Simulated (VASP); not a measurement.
Input of a VASP 6.6.1 run:

File INCAR:

```
PREC     = Accurate       # precision mode
ENCUT    = 520            # plane-wave cutoff, eV
EDIFF    = 1E-6           # SCF threshold, eV
ISMEAR   = -1             # smearing method
SIGMA    = 0.08           # smearing width, eV
LREAL    = F              # projectors in reciprocal space
LASPH    = T              # aspherical terms in the spheres
NELM     = 100            # most SCF steps
ALGO     = Normal         # electronic algorithm
ISIF     = 2              # what is computed and relaxed
LWAVE    = F              # write WAVECAR
LCHARG   = F              # write CHGCAR
GGA      = PE             # functional
NBANDS   = 12             # bands
```

File KPOINTS:

```
Automatic mesh
0
Gamma
  21 21 21
```

File POSCAR:

```
Cr
1.0
   -1.4242443870      1.4242443870      1.4242443870
    1.4242443870     -1.4242443870      1.4242443870
    1.4242443870      1.4242443870     -1.4242443870
Cr
1
Direct
    0.0000000000      0.0000000000      0.0000000000
```

Potentials or basis: VASP PAW PBE potentials, release 64 (Cr_pv).

Launch:

```bash
$ cat potpaw_PBE.64/Cr_pv/POTCAR > POTCAR
$ mpirun -np 1 vasp_std > vasp.out
```

Problem. What does it give for the band gap on the k mesh?

Solution. Zero (band 6 reaches 13.34 eV, above the bottom of band 7 at 10.05 eV).

Problem. Estimate the pressure.

Solution. -0.5 GPa.

Caveat: the run has no spin polarisation. Spin polarisation is off, so any magnetic state and its effect on volume and gap are missing.

Cost: the PBE single point behind this took 16 s (wall time) on one MPI rank of AMD EPYC 9R45 (Zen 5). The host was shared with other jobs, which can slow a run.
